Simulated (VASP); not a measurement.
# BaTiO3 (R3m) in VASP: a series of runs

The runs below take BaTiO3 through single point, with r2SCAN.

Everything below comes from runs of VASP 6.6.1. Logs are shortened: lines on timing, memory, paths and dates and some standing lists are left out, and cuts for length are marked.

**1. The cell of the first run**

It takes space group R3m (No. 160, trigonal). The conventional cell has a = 5.680 Å, b = 5.680 Å, c = 6.994 Å, α = 90.00°, β = 90.00°, γ = 120.00°. Within 3.7 Å of Ba (site symmetry 3m) lie 12 O at 2.78 to 2.93 Å and 8 Ti at 3.40 to 3.59 Å. Ti (site symmetry 3m) has 6 O at 1.87 to 2.16 Å within 2.5 Å. O (site symmetry m) has 2 Ti at 1.87 to 2.16 Å within 2.5 Å.

**2. Single point, r2SCAN (atoms moved along the polar distortion)**

The input, POSCAR:

```
BaTiO3
1.0
    2.8401263243      1.6397476979      2.3314025156
   -2.8401263243      1.6397476979      2.3314025156
    0.0000000000     -3.2794953957      2.3314025156
Ba Ti O
1 1 3
Direct
    0.0012646395      0.0012646395      0.0012646395
    0.5146666950      0.5146666950      0.5146666950
    0.4882375836      0.9786944983      0.4882375836
    0.4882375836      0.4882375836      0.9786944983
    0.9786944983      0.4882375836      0.4882375836
```

The input, INCAR.step1:

```
SYSTEM = BaTiO3
  PREC = Accurate
  ENCUT = 660
  ISMEAR = 0
  SIGMA = 0.01
  LREAL = .False.
  LASPH = .True.
  NELM = 120
  NBANDS = 28
  GGA = PE
  ALGO = Normal
  EDIFF = 1E-5
  LWAVE = .True.
  LCHARG = .False.
  GGA_COMPAT = .False.
```

The input, INCAR.step2:

```
SYSTEM = BaTiO3
  PREC = Accurate
  ENCUT = 660
  EDIFF = 1E-6
  ISMEAR = 0
  SIGMA = 0.01
  LREAL = .False.
  LASPH = .True.
  NELM = 120
  ALGO = Normal
  ISIF = 2
  LWAVE = .False.
  LCHARG = .False.
  METAGGA = R2SCAN
  LMIXTAU = .True.
  NBANDS = 28
  ISTART = 1
  GGA_COMPAT = .False.
```

The input, KPOINTS:

```
Automatic mesh
0
Gamma
  9 9 9
  0 0 0
```

Potentials or basis: VASP PAW PBE potentials, release 64 (Ba_sv, Ti_sv, O).

Command:

```console
> cat potpaw_PBE.64/Ba_sv/POTCAR potpaw_PBE.64/Ti_sv/POTCAR potpaw_PBE.64/O/POTCAR > POTCAR
> cp INCAR.step1 INCAR
> mpirun -np 1 vasp_std > vasp.out
> cp INCAR.step2 INCAR
> mpirun -np 1 vasp_std > vasp.out
```

OUTCAR:

```text
SYSTEM = BaTiO3
   PREC = Accurate
   ENCUT = 660
   EDIFF = 1E-6
   ISMEAR = 0
   LREAL = .False.
   LASPH = .True.
   NELM = 120
   ISIF = 2
   METAGGA = R2SCAN
   ISTART = 1

 ion  position               nearest neighbor table
   1  0.001  0.001  0.001-   3 2.78   5 2.78   4 2.78   3 2.84   5 2.84   4 2.84   4 2.84   3 2.84
                             5 2.84   5 2.93   3 2.93   4 2.93   2 3.40   2 3.45   2 3.45   2 3.45
   2  0.515  0.515  0.515-   4 1.87   3 1.87   5 1.87   4 2.16   3 2.16   5 2.16   1 3.40   1 3.45
                             1 3.45   1 3.45   1 3.51   1 3.51   1 3.51   1 3.59
   3  0.488  0.979  0.488-   2 1.87   2 2.16   1 2.78   1 2.84   1 2.84   1 2.93
   4  0.488  0.488  0.979-   2 1.87   2 2.16   1 2.78   1 2.84   1 2.84   1 2.93
   5  0.979  0.488  0.488-   2 1.87   2 2.16   1 2.78   1 2.84   1 2.84   1 2.93

  LATTYP: Found a trigonal (rhomboedric) cell.
 ALAT       =     4.0237454865
 COS(alpha) =     0.0035757120

  Lattice vectors:

 A1 = (   2.8401263243,   1.6397476979,   2.3314025156)
 A2 = (  -2.8401263243,   1.6397476979,   2.3314025156)
 A3 = (   0.0000000000,  -3.2794953957,   2.3314025156)

Analysis of symmetry for initial positions (statically):
=====================================================================
 Subroutine PRICEL returns:
 Original cell was already a primitive cell.

 Routine SETGRP: Setting up the symmetry group for a
 trigonal (rhombohedral) supercell.

 Subroutine GETGRP returns: Found  6 space group operations
 (whereof  6 operations were pure point group operations)
 out of a pool of 12 trial point group operations.

The static configuration has the point symmetry C_3v.

Analysis of symmetry for dynamics (positions and initial velocities):
=====================================================================
 Subroutine PRICEL returns:
 Original cell was already a primitive cell.

 Routine SETGRP: Setting up the symmetry group for a
 trigonal (rhombohedral) supercell.

 Subroutine GETGRP returns: Found  6 space group operations
 (whereof  6 operations were pure point group operations)
 out of a pool of 12 trial point group operations.

The dynamic configuration has the point symmetry C_3v.

 Subroutine INISYM returns: Found  6 space group operations
 (whereof  6 operations are pure point group operations),
 and found     1 'primitive' translations

----------------------------------------------------------------------------------------

                                     Primitive cell

  volume of cell :      65.1453

  direct lattice vectors                    reciprocal lattice vectors
     2.840126324  1.639747698  2.331402516     0.176048507  0.101641653  0.142975454
    -2.840126324  1.639747698  2.331402516    -0.176048507  0.101641653  0.142975454
     0.000000000 -3.279495396  2.331402516     0.000000000 -0.203283306  0.142975454

  length of vectors
     4.023745487  4.023745487  4.023745487     0.248527832  0.248527832  0.248527832

  position of ions in fractional coordinates (direct lattice)
     0.001264640  0.001264640  0.001264640
     0.514666695  0.514666695  0.514666695
     0.488237584  0.978694498  0.488237584
     0.488237584  0.488237584  0.978694498
     0.978694498  0.488237584  0.488237584

  ion indices of the primitive-cell ions
   primitive index   ion index
                 1           1
                 2           2
                 3           3
                 4           4
                 5           5

----------------------------------------------------------------------------------------

 KPOINTS: Automatic mesh

Automatic generation of k-mesh.
 Grid dimensions read from file:
 generate k-points for:    9    9    9

 Generating k-lattice:

  Cartesian coordinates                     Fractional coordinates (reciprocal lattice)
     0.019560945  0.011293517  0.015886162     0.111111111 -0.000000000 -0.000000000
    -0.019560945  0.011293517  0.015886162    -0.000000000  0.111111111 -0.000000000
     0.000000000 -0.022587034  0.015886162     0.000000000  0.000000000  0.111111111

  Length of vectors
     0.027614204  0.027614204  0.027614204

  Shift w.r.t. Gamma in fractional coordinates (k-lattice)
     0.000000000  0.000000000  0.000000000

 Subroutine IBZKPT returns following result:
 ===========================================

 Found     85 irreducible k-points:

 Following reciprocal coordinates:
            Coordinates               Weight
  0.000000  0.000000  0.000000      1.000000
  0.111111  0.000000  0.000000      6.000000
  0.222222 -0.000000 -0.000000      6.000000
  0.333333  0.000000  0.000000      6.000000
  0.444444 -0.000000 -0.000000      6.000000
  0.111111  0.111111  0.000000      6.000000
[... 16 lines left out ...]
 -0.333333  0.333333  0.000000      6.000000
  0.444444  0.444444  0.000000      6.000000
 [... further k-points ...]
   k-points           NKPTS =     85   k-points in BZ     NKDIM =     85   number of bands    NBANDS=     28
   number of dos      NEDOS =    301   number of ions     NIONS =      5
   total plane-waves  NPLWV =  46656
   dimension x,y,z NGX =    36 NGY =   36 NGZ =   36
   dimension x,y,z NGXF=    72 NGYF=   72 NGZF=   72
   ions per type =               1   1   3
   NGX,Y,Z   is equivalent  to a cutoff of  14.87, 14.87, 14.87 a.u.
   NGXF,Y,Z  is equivalent  to a cutoff of  29.75, 29.75, 29.75 a.u.
 SYSTEM =  BaTiO3
   PREC   = accura    normal or accurate (medium, high low for compatibility)
   ISTART =      1    job   : 0-new  1-cont  2-samecut
   ICHARG =      0    charge: 1-file 2-atom 10-const
   ISPIN  =      1    spin polarized calculation?
   LNONCOLLINEAR =      F non collinear calculations
   LSORBIT =      F    spin-orbit coupling
   LASPH  =      T    aspherical Exc in radial PAW
   ENCUT  =  660.0 eV  48.51 Ry    6.96 a.u.   8.43  8.43  8.43*2*pi/ulx,y,z
   NELM   =    120;   NELMIN=  2; NELMDL=  0     # of ELM steps
   EDIFF  = 0.1E-05   stopping-criterion for ELM
   LREAL  =      F    real-space projection
   EDIFFG = 0.1E-04   stopping-criterion for IOM
   NSW    =      0    number of steps for IOM
   IBRION =     -1    ionic relax: 0-MD 1-quasi-New 2-CG
   NFREE  =      0    steps in history (QN), initial steepest desc. (CG)
   ISIF   =      2    stress and relaxation
   ISYM   =      2    0-nonsym 1-usesym 2-fastsym
   POTIM  = 0.5000    time-step for ionic-motion
   TEBEG  =    0.0;   TEEND  =   0.0 temperature during run
   PSTRESS=    0.0 pullay stress
   NELECT =      40.0000    total number of electrons
   NUPDOWN=      -1.0000    fix difference up-down
   EMIN   =  10.00;   EMAX   =-10.00  energy-range for DOS
   EFERMI =   0.00;   METHOD = LEGACY
   ISMEAR =     0;   SIGMA  =   0.01  broadening in eV -4-tet -1-fermi 0-gaus
   EFERMI_NEDOS =   21; number of points for ismear=-14 and -15
   IALGO  =     38    algorithm
   IMIX   =      4    mixing-type and parameters
     AMIX     =   0.40;   BMIX     =  1.00
     AMIX_MAG =   1.60;   BMIX_MAG =  1.00
  volume/ion in A,a.u.               =      13.03        87.92
  Fermi-wavevector in a.u.,A,eV,Ry     =   1.391448  2.629456 26.342628  1.936129
  Thomas-Fermi vector in A             =   2.515286
   LORBIT       =      0    0 simple, 1 ext, 2 COOP (PROOUT), +10 PAW based schemes
   METAGGA = R2SCAN    functional components
   LHFCALC =     F    Hartree Fock is set to
   AEXX    =    0.0000 exact exchange contribution
   IVDW    =     0    specifies the selected vdW correction
   LEPSILON=     F    determine dielectric tensor
   LRPA    =     F    only Hartree local field effects (RPA)
 non-spin polarized calculation
 Gauss-broadening in eV      SIGMA  =   0.01
  energy-cutoff  :      660.00
  volume of cell :       65.15
 maximum number of plane-waves:      2524
 NGX is ok and might be reduce to    36

 number of electron      39.9999998 magnetization

 Free energy of the ion-electron system (eV)
  ---------------------------------------------------
  ext. energy  EPLUGINS =         0.00000000
  ---------------------------------------------------
  free energy    TOTEN  =       -74.28434383 eV

  energy without entropy =      -74.28434383  energy(sigma->0) =      -74.28434383

 E-fermi :   3.3832     XC(G=0): -11.8052

 val. band max:        3.3004764807   @ k =   0.4444   0.4444   0.4444
 cond. band min:       6.1813350568   @ k =   0.0000   0.0000   0.0000
 fundamental gap:      2.8808585761
 Fermi energy:         3.3831616411

 k-point     1 :       0.0000    0.0000    0.0000
  band No.  band energies     occupation
      1     -55.1775      2.00000
      2     -30.3797      2.00000
      3     -30.3797      2.00000
      4     -30.3778      2.00000
      5     -22.1540      2.00000
      6     -14.4150      2.00000
[... 20 lines left out ...]
     27       8.9565      0.00000
     28      11.4504      0.00000

 k-point     2 :       0.1111    0.0000    0.0000
  band No.  band energies     occupation
      1     -55.1774      2.00000
      2     -30.3857      2.00000
      3     -30.3795      2.00000
      4     -30.3780      2.00000
      5     -22.1405      2.00000
      6     -14.4185      2.00000
[... 20 lines left out ...]
     27       9.1989      0.00000
     28      11.7446      0.00000

 k-point     3 :       0.2222   -0.0000   -0.0000
  band No.  band energies     occupation
      1     -55.1771      2.00000
      2     -30.4019      2.00000
      3     -30.3789      2.00000
      4     -30.3775      2.00000
      5     -22.1060      2.00000
      6     -14.4582      2.00000
[... 20 lines left out ...]
     27       9.8596      0.00000
     28      12.5167      0.00000

 k-point     4 :       0.3333    0.0000    0.0000
  band No.  band energies     occupation
      1     -55.1768      2.00000
      2     -30.4202      2.00000
      3     -30.3783      2.00000
      4     -30.3769      2.00000
      5     -22.0660      2.00000
      6     -14.5407      2.00000
[... 578 lines left out ...]
     27      12.1953      0.00000
     28      13.3073      0.00000

 k-point    23 :      -0.3333    0.3333    0.0000
  band No.  band energies     occupation
      1     -55.1760      2.00000
      2     -30.4197      2.00000
      3     -30.4164      2.00000
      4     -30.3761      2.00000
      5     -22.0015      2.00000
      6     -14.2932      2.00000
[... 20 lines left out ...]
     27      12.3143      0.00000
     28      12.6724      0.00000

 k-point    24 :       0.4444    0.4444    0.0000
  band No.  band energies     occupation
      1     -55.1755      2.00000
      2     -30.4298      2.00000
      3     -30.4283      2.00000
      4     -30.3753      2.00000
      5     -21.9657      2.00000
      6     -14.1283      2.00000
[... 20 lines left out ...]
     27      12.0327      0.00000
     28      13.7039      0.00000

 [... further k-points ...]
[... 5 lines left out ...]
  --------------------------------------------------------------------------------------
  -------------------------------------------------------------------------------------
  Total        0.7002124      0.7002124      0.6431170      0.0000000      0.0000000      0.0000000
  in kB       17.2209520     17.2209520     15.8167548      0.0000000      0.0000000      0.0000000
  external PRESSURE =      16.7528863 kB  Pullay stress =       0.0000000 kB

 VOLUME and BASIS-vectors are now :
 -----------------------------------------------------------------------------
  energy-cutoff  :      660.00
  volume of cell :       65.15
      direct lattice vectors                 reciprocal lattice vectors
     2.840126324  1.639747698  2.331402516     0.176048507  0.101641653  0.142975454
    -2.840126324  1.639747698  2.331402516    -0.176048507  0.101641653  0.142975454
     0.000000000 -3.279495396  2.331402516     0.000000000 -0.203283306  0.142975454

 POSITION                                       TOTAL-FORCE (eV/Angst)
 -----------------------------------------------------------------------------------
      0.00000      0.00000      0.00885         0.000000     -0.000000     -0.030471
      0.00000      0.00000      3.59969         0.000000     -0.000000     -0.161170
     -1.39296      0.80423      4.55829        -0.058290      0.033654      0.063880
      0.00000     -1.60845      4.55829         0.000000     -0.067307      0.063880
      1.39296      0.80423      4.55829         0.058290      0.033654      0.063880
 -----------------------------------------------------------------------------------
    total drift:                                0.000000      0.000001     -0.001636

  FREE ENERGIE OF THE ION-ELECTRON SYSTEM (eV)
  ---------------------------------------------------
  free  energy   TOTEN  =       -74.2843438265 eV

  energy  without entropy=      -74.2843438265  energy(sigma->0) =      -74.28434383
```

It took 24 min on 1 thread of Oxide Virtual Turin-like, shared host; peak memory 0.34 GiB.

Results:

```
Free energy            : -74.2843 eV
Pressure               : 1.7 GPa
Largest force          : 0.161 eV/Å
Band gap on the k mesh : 2.88 eV (least direct gap 3.31 eV)
```

Forces in eV/Å, atoms in the order of the input:
```
Ba   0.000  0.000 -0.030
Ti   0.000  0.000 -0.161
O   -0.058  0.034  0.064
O    0.000 -0.067  0.064
O    0.058  0.034  0.064
```

Stress tensor (GPa, compression positive):
```
1.72 0.00 0.00
0.00 1.72 0.00
0.00 0.00 1.58
```

Caveat: the cell differs from its parent crystal (atoms moved along the polar distortion); the PAW data sets were made with another functional, which shifts forces and pressure a little; spin-orbit coupling is left out, which moves the levels of the heavy elements. A k mesh can miss the band edges.

**3. Single point, r2SCAN (atoms moved along the polar distortion)**

The input, POSCAR:

```
BaTiO3
1.0
    2.8401263243      1.6397476979      2.3314025156
   -2.8401263243      1.6397476979      2.3314025156
    0.0000000000     -3.2794953957      2.3314025156
Ba Ti O
1 1 3
Direct
    0.0002079735      0.0002079735      0.0002079735
    0.5115997207      0.5115997207      0.5115997207
    0.4891349761      0.9810233535      0.4891349761
    0.4891349761      0.4891349761      0.9810233535
    0.9810233535      0.4891349761      0.4891349761
```

INCAR.step1 is that of step 2.

INCAR.step2 is that of step 2.

The input, KPOINTS:

```
regular mesh
0
Gamma
  9 9 9
  0 0 0
```

Potentials or basis: VASP PAW PBE potentials, release 64 (Ba_sv, Ti_sv, O).

Command:

```console
> cat potpaw_PBE.64/Ba_sv/POTCAR potpaw_PBE.64/Ti_sv/POTCAR potpaw_PBE.64/O/POTCAR > POTCAR
> cp INCAR.step1 INCAR
> mpirun -np 1 vasp_std > vasp.out
> cp INCAR.step2 INCAR
> mpirun -np 1 vasp_std > vasp.out
```

OUTCAR:

```text
SYSTEM = BaTiO3
   PREC = Accurate
   ENCUT = 660
   EDIFF = 1E-6
   ISMEAR = 0
   LREAL = .False.
   LASPH = .True.
   NELM = 120
   ISIF = 2
   METAGGA = R2SCAN
   ISTART = 1

 ion  position               nearest neighbor table
   1  0.000  0.000  0.000-   3 2.79   5 2.79   4 2.79   3 2.84   5 2.84   4 2.84   4 2.84   3 2.84
                             5 2.84   5 2.91   3 2.91   4 2.91   2 3.42   2 3.45   2 3.45   2 3.45
   2  0.512  0.512  0.512-   4 1.89   3 1.89   5 1.89   4 2.14   3 2.14   5 2.14   1 3.42   1 3.45
[... 954 lines left out ...]
  -------------------------------------------------------------------------------------
  Total        0.2943075      0.2943075      0.1415623      0.0000000      0.0000000      0.0000000
  in kB        7.2381679      7.2381679      3.4815688      0.0000000      0.0000000      0.0000000
  external PRESSURE =       5.9859682 kB  Pullay stress =       0.0000000 kB

 VOLUME and BASIS-vectors are now :
 -----------------------------------------------------------------------------
  energy-cutoff  :      660.00
  volume of cell :       65.15
      direct lattice vectors                 reciprocal lattice vectors
     2.840126324  1.639747698  2.331402516     0.176048507  0.101641653  0.142975454
    -2.840126324  1.639747698  2.331402516    -0.176048507  0.101641653  0.142975454
     0.000000000 -3.279495396  2.331402516     0.000000000 -0.203283306  0.142975454

 POSITION                                       TOTAL-FORCE (eV/Angst)
 -----------------------------------------------------------------------------------
      0.00000      0.00000      0.00145         0.000000     -0.000000     -0.026266
      0.00000      0.00000      3.57823         0.000000      0.000000      0.078259
     -1.39703      0.80657      4.56790         0.024914     -0.014384     -0.017331
      0.00000     -1.61315      4.56790         0.000000      0.028768     -0.017331
      1.39703      0.80657      4.56790        -0.024914     -0.014384     -0.017331
 -----------------------------------------------------------------------------------
    total drift:                               -0.000000      0.000001     -0.005503

  FREE ENERGIE OF THE ION-ELECTRON SYSTEM (eV)
  ---------------------------------------------------
  free  energy   TOTEN  =       -74.2860658362 eV

  energy  without entropy=      -74.2860658362  energy(sigma->0) =      -74.28606584
```

OUTCAR.step1:

```text
SYSTEM = BaTiO3
   PREC = Accurate
   ENCUT = 660
   ISMEAR = 0
   LREAL = .False.
   LASPH = .True.
[... 980 lines left out ...]
     -1.39703      0.80657      4.56790        -0.009188      0.005304     -0.032927
      0.00000     -1.61315      4.56790         0.000000     -0.010609     -0.032927
      1.39703      0.80657      4.56790         0.009188      0.005304     -0.032927
 -----------------------------------------------------------------------------------
    total drift:                                0.000000      0.000001      0.001718

  FREE ENERGIE OF THE ION-ELECTRON SYSTEM (eV)
  ---------------------------------------------------
  free  energy   TOTEN  =       -40.0383928312 eV

  energy  without entropy=      -40.0383928312  energy(sigma->0) =      -40.03839283
```

Wall time 26 min (1 thread of Oxide Virtual Turin-like, shared host); peak memory 0.34 GiB.

Results:

| Quantity | Value |
| --- | --- |
| Free energy | -74.2861 eV |
| Pressure | 0.6 GPa |
| Largest force | 0.078 eV/Å |
| Band gap on the k mesh | 2.69 eV (least direct gap 3.05 eV) |

Forces in eV/Å, atoms in the order of the input:
```
Ba   0.000  0.000 -0.026
Ti   0.000  0.000  0.078
O    0.025 -0.014 -0.017
O    0.000  0.029 -0.017
O   -0.025 -0.014 -0.017
```

Stress tensor (GPa, compression positive):
```
0.72 0.00 0.00
0.00 0.72 0.00
0.00 0.00 0.35
```

Caveat: the cell differs from its parent crystal (atoms moved along the polar distortion); the PAW data sets were made with another functional, which shifts forces and pressure a little; spin-orbit coupling is left out, which moves the levels of the heavy elements. A k mesh can miss the band edges.
